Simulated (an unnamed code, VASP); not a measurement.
B in VASP and in the unnamed code

The input POSCAR:

```
B
1.0
    2.3461100000      0.0000000000      0.0000000000
    0.0000000000      2.3461100000      0.0000000000
    0.0000000000      0.0000000000      1.5857900000
B
1
Direct
    0.5000000000      0.5000000000      0.5000000000
```

File INCAR.step1:

```
SYSTEM = B
PREC     = Accurate       ! precision mode
ENCUT    = 600            ! plane-wave cutoff, eV
EDIFF    = 1E-5           ! SCF threshold, eV
ISMEAR   = -1             ! smearing method
SIGMA    = 0.05           ! smearing width, eV
LREAL    = .FALSE.        ! projectors in reciprocal space
LASPH    = .TRUE.         ! aspherical terms in the spheres
NELM     = 80             ! most SCF steps
ALGO     = Normal         ! electronic algorithm
LWAVE    = .TRUE.         ! write WAVECAR
LCHARG   = .FALSE.        ! write CHGCAR
GGA      = PE             ! functional
NBANDS   = 8              ! bands
```

INCAR.step2

```
SYSTEM = B
PREC     = Accurate       ! precision mode
ENCUT    = 600            ! plane-wave cutoff, eV
EDIFF    = 1E-6           ! SCF threshold, eV
ISMEAR   = -1             ! smearing method
SIGMA    = 0.05           ! smearing width, eV
LREAL    = .FALSE.        ! projectors in reciprocal space
LASPH    = .TRUE.         ! aspherical terms in the spheres
NELM     = 80             ! most SCF steps
ALGO     = Normal         ! electronic algorithm
ISIF     = 3              ! what is computed and relaxed
LWAVE    = .FALSE.        ! write WAVECAR
LCHARG   = .FALSE.        ! write CHGCAR
GGA      = B3             ! functional
LHFCALC  = .TRUE.         ! exact exchange
AEXX     = 0.2            ! exact-exchange fraction
AGGAX    = 0.72         
AGGAC    = 0.81         
ALDAC    = 0.19         
PRECFOCK = Normal       
IBRION   = 2              ! ionic algorithm
NSW      = 60             ! ionic steps
EDIFFG   = -0.01          ! ionic threshold
ISTART   = 1
```

KPOINTS

```
Automatic mesh
0
G
  6 6 8
  0 0 0
```

input

```
crystal:
  lattice:
    - [2.34611, 0.0, 0.0]
    - [0.0, 2.34611, 0.0]
    - [0.0, 0.0, 1.58579]
  atoms:
    - { symbol: B, position: [0.5, 0.5, 0.5] }
hamiltonian:
  xc: b3lyp
  pseudopotentials: { kind: paw }
kpoints:
  mp_grid: { grid: [6, 6, 8] }
scf:
  occupations: { method: fermi_dirac, width: 0.05 }
output:
  forces: true
  stress: true
  eigenvalues: true
relax:
  f_tol: 0.01
  max_steps: 40
  cell: { stress_tol: 0.05 }
```

Alike in both runs: task relaxation of cell and atoms; functional B3LYP; k mesh 6 × 6 × 8; occupations fermi-dirac, width 0.05 eV; no spin polarisation.

```csv
,VASP,unnamed code
version,VASP 6.6.1,unnamed code
potentials or method,"VASP PAW PBE potentials, release 64 (B)",unnamed-code PAW
plane-wave cutoff (eV),600,420
valence electrons in the cell,3,3
```

|  | VASP | unnamed code | unnamed code less VASP |
| --- | --- | --- | --- |
| gap on the k mesh at the Fermi level, each at its own relaxed structure (eV) | none | none | - |
| relaxed volume (Å³/atom) | 9.77 | 9.79 | +0.019 |
| relaxed length of the cell vector where the two differ most in proportion (Å) | 1.569 | 1.570 | +0.0013 |

VASP's potentials were made for PBE, not for B3LYP. A gap of «none» marks a metal or a gap that the smearing closes.

The k mesh is coarse, so the values compare programs but aren't converged. Noted on the unnamed code's run: the plane-wave basis is chosen anew once the cell has moved, so the energies of steps on either side of that aren't comparable.

Cost of the runs:

|  | VASP | unnamed code |
| --- | --- | --- |
| wall time | not given | 5.7 min |
| run on | 1 core | 2 threads |
| processor | Intel Xeon Platinum 8488C (Sapphire Rapids) | AMD EPYC 7R13 (Zen 3) |
| GPUs | none | 1 NVIDIA H100 GPU |
| launch command | `mpirun -np 1 vasp_std > vasp.out` | not recorded |

Each run was timed once on a shared host, so it is rough. The unnamed code's time covers its whole relaxation, of 9 steps. The unnamed code was a development build.
